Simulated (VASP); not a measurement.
# CrAuI2 (R-3m) in VASP: further runs

The runs below take CrAuI2 through single point, relaxation of cell and atoms, with r2SCAN, LDA.

All numbers are computed with VASP 6.6.1; they aren't measurements. Logs are shortened: lines on timing, memory, paths and dates and some standing lists are left out, and cuts for length are marked.

## (1) The cell of the first run

It takes space group R-3m (No. 166, trigonal). The conventional cell has a = 3.911 Å, b = 3.911 Å, c = 24.830 Å, α = 90.00°, β = 90.00°, γ = 120.00°. Cr (site symmetry -3m) has 6 I at 2.69 Å within 3.5 Å. I (site symmetry 3m) has 1 Au at 2.67 Å and 3 Cr at 2.69 Å within 3.5 Å. Within 3.5 Å of Au (site symmetry -3m) lie 2 I at 2.67 Å.

## (2) Single point, r2SCAN

POSCAR reads:

```
CrAuI2
1.0
    3.9112288988     -0.0000002830     -0.0000000790
   -1.9556142043      3.3872237279     -0.0000008504
    0.0000000039     -2.2581468830      8.2765351885
Cr I Au
1 2 1
Direct
    0.5000000000      0.0000000000      0.5000000000
    0.1076368413      0.2152736827      0.3229105240
    0.8923631587      0.7847263173      0.6770894760
    0.0000000000      0.0000000000      0.0000000000
```

INCAR.step1 reads:

```
  ALGO = Normal
  EDIFF = 1E-4
  ENCUT = 520
  GGA = PE
  ISMEAR = -1
  LASPH = T
  LCHARG = F
  LREAL = F
  LWAVE = T
  NBANDS = 26
  NELM = 100
  PREC = Accurate
  SIGMA = 0.1
```

INCAR.step2 reads:

```
  ALGO = Normal
  EDIFF = 1E-7
  ENCUT = 520
  ISIF = 2
  ISMEAR = -1
  ISTART = 1
  LASPH = T
  LCHARG = F
  LMIXTAU = T
  LREAL = F
  LWAVE = F
  METAGGA = R2SCAN
  NBANDS = 26
  NELM = 100
  PREC = Accurate
  SIGMA = 0.1
```

KPOINTS reads:

```
k-points
0
Gamma
  5 5 5
```

Potentials or basis: VASP PAW PBE potentials, release 64 (Cr_pv, I, Au).

On the command line:

```console
$ cat potpaw_PBE.64/Cr_pv/POTCAR potpaw_PBE.64/I/POTCAR potpaw_PBE.64/Au/POTCAR > POTCAR
$ cp INCAR.step1 INCAR
$ mpirun -np 1 vasp_std > vasp.out
$ cp INCAR.step2 INCAR
$ mpirun -np 1 vasp_std > vasp.out
```

OUTCAR:

```text
EDIFF = 1E-7
   ENCUT = 520
   ISIF = 2
   ISMEAR = -1
   ISTART = 1
   LASPH = T
   LREAL = F
   METAGGA = R2SCAN
   NELM = 100
   PREC = Accurate

 ion  position               nearest neighbor table
   1  0.500  0.000  0.500-   2 2.69   3 2.69   2 2.69   3 2.69   2 2.69   3 2.69
   2  0.108  0.215  0.323-   4 2.67   1 2.69   1 2.69   1 2.69
   3  0.892  0.785  0.677-   4 2.67   1 2.69   1 2.69   1 2.69
   4  0.000  0.000  0.000-   2 2.67   3 2.67

  LATTYP: Found a trigonal (rhomboedric) cell.
 ALAT       =     8.5790595097
 COS(alpha) =     0.8960756995

  Lattice vectors:

 A1 = (   0.0000000039,  -2.2581468830,   8.2765351885)
 A2 = (   1.9556146984,   1.1290765619,   8.2765342591)
 A3 = (  -1.9556142004,   1.1290768449,   8.2765343381)

Analysis of symmetry for initial positions (statically):
=====================================================================
 Subroutine PRICEL returns:
 Original cell was already a primitive cell.

 Routine SETGRP: Setting up the symmetry group for a
 trigonal (rhombohedral) supercell.

 Subroutine GETGRP returns: Found 12 space group operations
 (whereof 12 operations were pure point group operations)
 out of a pool of 12 trial point group operations.

The static configuration has the point symmetry D_3d.

Analysis of symmetry for dynamics (positions and initial velocities):
=====================================================================
 Subroutine PRICEL returns:
 Original cell was already a primitive cell.

 Routine SETGRP: Setting up the symmetry group for a
 trigonal (rhombohedral) supercell.

 Subroutine GETGRP returns: Found 12 space group operations
 (whereof 12 operations were pure point group operations)
 out of a pool of 12 trial point group operations.

The dynamic configuration has the point symmetry D_3d.

 Subroutine INISYM returns: Found 12 space group operations
 (whereof 12 operations are pure point group operations),
 and found     1 'primitive' translations

----------------------------------------------------------------------------------------

                                     Primitive cell

  volume of cell :     109.6492

  direct lattice vectors                    reciprocal lattice vectors
     3.911228899 -0.000000283 -0.000000079     0.255674130  0.147613513  0.040274461
    -1.955614204  3.387223728 -0.000000850     0.000000023  0.295227063  0.080548932
     0.000000004 -2.258146883  8.276535189     0.000000002  0.000000032  0.120823515

  length of vectors
     3.911228899  3.911228899  8.579059510     0.297961478  0.306018217  0.120823515

  position of ions in fractional coordinates (direct lattice)
     0.500000000  1.000000000  0.500000000
     0.107636841  0.215273683  0.322910524
     0.892363159  0.784726317  0.677089476
     0.000000000  0.000000000  0.000000000

  ion indices of the primitive-cell ions
   primitive index   ion index
                 1           1
                 2           2
                 3           3
                 4           4

----------------------------------------------------------------------------------------

 KPOINTS: k-points

Automatic generation of k-mesh.
 Grid dimensions read from file:
 generate k-points for:    5    5    5

 Generating k-lattice:

  Cartesian coordinates                     Fractional coordinates (reciprocal lattice)
     0.051134826  0.029522703  0.008054892     0.200000000  0.000000000  0.000000000
     0.000000005  0.059045413  0.016109786     0.000000000  0.200000000  0.000000000
     0.000000000  0.000000006  0.024164703    -0.000000000  0.000000000  0.200000000

  Length of vectors
     0.059592296  0.061203643  0.024164703

  Shift w.r.t. Gamma in fractional coordinates (k-lattice)
     0.000000000  0.000000000  0.000000000

 Subroutine IBZKPT returns following result:
 ===========================================

 Found     19 irreducible k-points:

 Following reciprocal coordinates:
            Coordinates               Weight
  0.000000  0.000000  0.000000      1.000000
  0.200000 -0.000000  0.000000      6.000000
  0.400000 -0.000000  0.000000      6.000000
  0.000000  0.200000  0.000000      6.000000
  0.200000  0.200000  0.000000     12.000000
  0.400000  0.200000  0.000000     12.000000
[... 11 lines left out ...]
 -0.000000 -0.000000  0.400000      2.000000
  0.200000 -0.000000  0.400000      6.000000
   k-points           NKPTS =     19   k-points in BZ     NKDIM =     19   number of bands    NBANDS=     26
   number of dos      NEDOS =    301   number of ions     NIONS =      4
   total plane-waves  NPLWV =  57600
   dimension x,y,z NGX =    30 NGY =   30 NGZ =   64
   dimension x,y,z NGXF=    60 NGYF=   60 NGZF=  128
   ions per type =               1   2   1
   NGX,Y,Z   is equivalent  to a cutoff of  12.75, 12.75, 12.40 a.u.
   NGXF,Y,Z  is equivalent  to a cutoff of  25.50, 25.50, 24.80 a.u.
 SYSTEM =  unknown system
   PREC   = accura    normal or accurate (medium, high low for compatibility)
   ISTART =      1    job   : 0-new  1-cont  2-samecut
   ICHARG =      0    charge: 1-file 2-atom 10-const
   ISPIN  =      1    spin polarized calculation?
   LNONCOLLINEAR =      F non collinear calculations
   LSORBIT =      F    spin-orbit coupling
   LASPH  =      T    aspherical Exc in radial PAW
   ENCUT  =  520.0 eV  38.22 Ry    6.18 a.u.   7.27  7.27 15.95*2*pi/ulx,y,z
   NELM   =    100;   NELMIN=  2; NELMDL=  0     # of ELM steps
   EDIFF  = 0.1E-06   stopping-criterion for ELM
   LREAL  =      F    real-space projection
   EDIFFG = 0.1E-05   stopping-criterion for IOM
   NSW    =      0    number of steps for IOM
   IBRION =     -1    ionic relax: 0-MD 1-quasi-New 2-CG
   NFREE  =      0    steps in history (QN), initial steepest desc. (CG)
   ISIF   =      2    stress and relaxation
   ISYM   =      2    0-nonsym 1-usesym 2-fastsym
   POTIM  = 0.5000    time-step for ionic-motion
   TEBEG  =    0.0;   TEEND  =   0.0 temperature during run
   PSTRESS=    0.0 pullay stress
   NELECT =      37.0000    total number of electrons
   NUPDOWN=      -1.0000    fix difference up-down
   EMIN   =  10.00;   EMAX   =-10.00  energy-range for DOS
   EFERMI =   0.00;   METHOD = LEGACY
   ISMEAR =    -1;   SIGMA  =   0.10  broadening in eV -4-tet -1-fermi 0-gaus
   EFERMI_NEDOS =   21; number of points for ismear=-14 and -15
   IALGO  =     38    algorithm
   IMIX   =      4    mixing-type and parameters
     AMIX     =   0.40;   BMIX     =  1.00
     AMIX_MAG =   1.60;   BMIX_MAG =  1.00
  volume/ion in A,a.u.               =      27.41       184.99
  Fermi-wavevector in a.u.,A,eV,Ry     =   1.139743  2.153802 17.674154  1.299014
  Thomas-Fermi vector in A             =   2.276446
   LORBIT       =      0    0 simple, 1 ext, 2 COOP (PROOUT), +10 PAW based schemes
   METAGGA = R2SCAN    functional components
   LHFCALC =     F    Hartree Fock is set to
   AEXX    =    0.0000 exact exchange contribution
   IVDW    =     0    specifies the selected vdW correction
   LEPSILON=     F    determine dielectric tensor
   LRPA    =     F    only Hartree local field effects (RPA)
 non-spin polarized calculation
  energy-cutoff  :      520.00
  volume of cell :      109.65
 maximum number of plane-waves:      2988
 NGX is ok and might be reduce to    30
   NGX = 15   NGY = 15   NGZ = 31

 number of electron      36.9999996 magnetization

 Free energy of the ion-electron system (eV)
  ---------------------------------------------------
  ext. energy  EPLUGINS =         0.00000000
  ---------------------------------------------------
  free energy    TOTEN  =      -112.49136248 eV

  energy without entropy =     -112.29908249  energy(sigma->0) =     -112.39522248

 E-fermi :   6.4271     XC(G=0): -10.1341

 val. band max:        6.4175872791   @ k =   0.2000   0.4000   0.0000
 cond. band min:       6.4373109579   @ k =   0.2000   0.2000   0.2000
 fundamental gap:      0.0197236788
 Fermi energy:         6.4271187613

 k-point     1 :       0.0000    0.0000    0.0000
  band No.  band energies     occupation
      1     -37.8524      2.00000
      2     -37.7714      2.00000
      3     -37.7712      2.00000
      4      -9.7902      2.00000
      5      -8.7110      2.00000
      6      -1.8025      2.00000
[... 18 lines left out ...]
     25      12.1535      0.00000
     26      12.1535      0.00000

 k-point     2 :       0.2000   -0.0000    0.0000
  band No.  band energies     occupation
      1     -37.8516      2.00000
      2     -37.7748      2.00000
      3     -37.7720      2.00000
      4      -9.4981      2.00000
      5      -8.5903      2.00000
      6      -1.5286      2.00000
[... 18 lines left out ...]
     25      11.5999      0.00000
     26      12.2875      0.00000

 k-point     3 :       0.4000   -0.0000    0.0000
  band No.  band energies     occupation
      1     -37.8505      2.00000
      2     -37.7804      2.00000
      3     -37.7733      2.00000
      4      -8.8881      2.00000
      5      -8.4397      2.00000
      6      -1.0636      2.00000
[... 18 lines left out ...]
     25      11.1507      0.00000
     26      11.5072      0.00000

 k-point     4 :       0.0000    0.2000    0.0000
  band No.  band energies     occupation
      1     -37.8516      2.00000
      2     -37.7747      2.00000
      3     -37.7721      2.00000
      4      -9.4875      2.00000
      5      -8.6076      2.00000
      6      -1.4504      2.00000
[... 18 lines left out ...]
     25      11.7302      0.00000
     26      11.9508      0.00000
[... 351 lines left out ...]
      1     -37.8505      2.00000
      2     -37.7803      2.00000
      3     -37.7734      2.00000
      4      -8.7761      2.00000
      5      -8.5739      2.00000
      6      -0.8580      2.00000
[... 18 lines left out ...]
     25      10.6899      0.00000
     26      11.4959      0.00000

 k-point    18 :      -0.0000   -0.0000    0.4000
  band No.  band energies     occupation
      1     -37.8524      2.00000
      2     -37.7714      2.00000
      3     -37.7713      2.00000
      4      -9.7041      2.00000
      5      -8.8546      2.00000
      6      -0.8457      2.00000
[... 18 lines left out ...]
     25      11.4706      0.00000
     26      12.2600      0.00000

 k-point    19 :       0.2000   -0.0000    0.4000
  band No.  band energies     occupation
      1     -37.8516      2.00000
      2     -37.7748      2.00000
      3     -37.7720      2.00000
      4      -9.3993      2.00000
      5      -8.7405      2.00000
      6      -0.3600      2.00000
[... 18 lines left out ...]
     25      11.7401      0.00000
     26      12.1957      0.00000

------------------------ aborting loop because EDIFF is reached ----------------------------------------

  FORCE on cell =-STRESS in cart. coord.  units (eV):
  Direction    XX          YY          ZZ          XY          YZ          ZX
  --------------------------------------------------------------------------------------
  -------------------------------------------------------------------------------------
  Total       -0.0251441     -0.0251441     -0.1252414     -0.0000000     -0.0000000     -0.0000000
  in kB       -0.3674014     -0.3674014     -1.8300078     -0.0000000     -0.0000004     -0.0000000
  external PRESSURE =      -0.8549369 kB  Pullay stress =       0.0000000 kB

 VOLUME and BASIS-vectors are now :
 -----------------------------------------------------------------------------
  energy-cutoff  :      520.00
  volume of cell :      109.65
      direct lattice vectors                 reciprocal lattice vectors
     3.911228899 -0.000000283 -0.000000079     0.255674130  0.147613513  0.040274461
    -1.955614204  3.387223728 -0.000000850     0.000000023  0.295227063  0.080548932
     0.000000004 -2.258146883  8.276535189     0.000000002  0.000000032  0.120823515

 POSITION                                       TOTAL-FORCE (eV/Angst)
 -----------------------------------------------------------------------------------
      1.95561     -1.12907      4.13827        -0.000000     -0.000000      0.000000
      0.00000      0.00000      2.67258        -0.000000     -0.000000     -0.011663
      1.95561      1.12908      5.60395         0.000000      0.000000      0.011663
      0.00000      0.00000      0.00000        -0.000000     -0.000000      0.000000
 -----------------------------------------------------------------------------------
    total drift:                                0.000000     -0.000000      0.000000

  FREE ENERGIE OF THE ION-ELECTRON SYSTEM (eV)
  ---------------------------------------------------
  free  energy   TOTEN  =      -112.4913624834 eV

  energy  without entropy=     -112.2990824861  energy(sigma->0) =     -112.39522248
```

Run time: 8.7 min. Hardware: 1 thread of Intel Xeon 8259CL, shared host; peak memory 0.28 GiB.

Results:

* Free energy: -112.4914 eV
* Pressure: -0.1 GPa
* Largest force: 0.012 eV/Å
* Band gap on the k mesh: zero (an odd number of electrons rules out a gap without spin polarisation)

Forces on the atoms (eV/Å):
```
Cr   0.000  0.000  0.000
I    0.000  0.000 -0.012
I    0.000  0.000  0.012
Au   0.000  0.000  0.000
```

Caveat: the k points lie up to 0.37 Å⁻¹ apart, too coarse for converged energies and pressures of a metal; the PAW data sets were made with another functional, which shifts forces and pressure a little; spin-orbit coupling is left out, which moves the levels of the heavy elements; an odd number of electrons without spin polarisation forces a metal; a magnetic or distorted state may lie lower; the run has no spin polarisation; semilocal functionals often make such compounds metallic where correlation or magnetic order opens a gap, which also shifts bond lengths. Spin polarisation is off, so any magnetic state and its effect on volume and gap are missing.

[end of part 1 of 2]
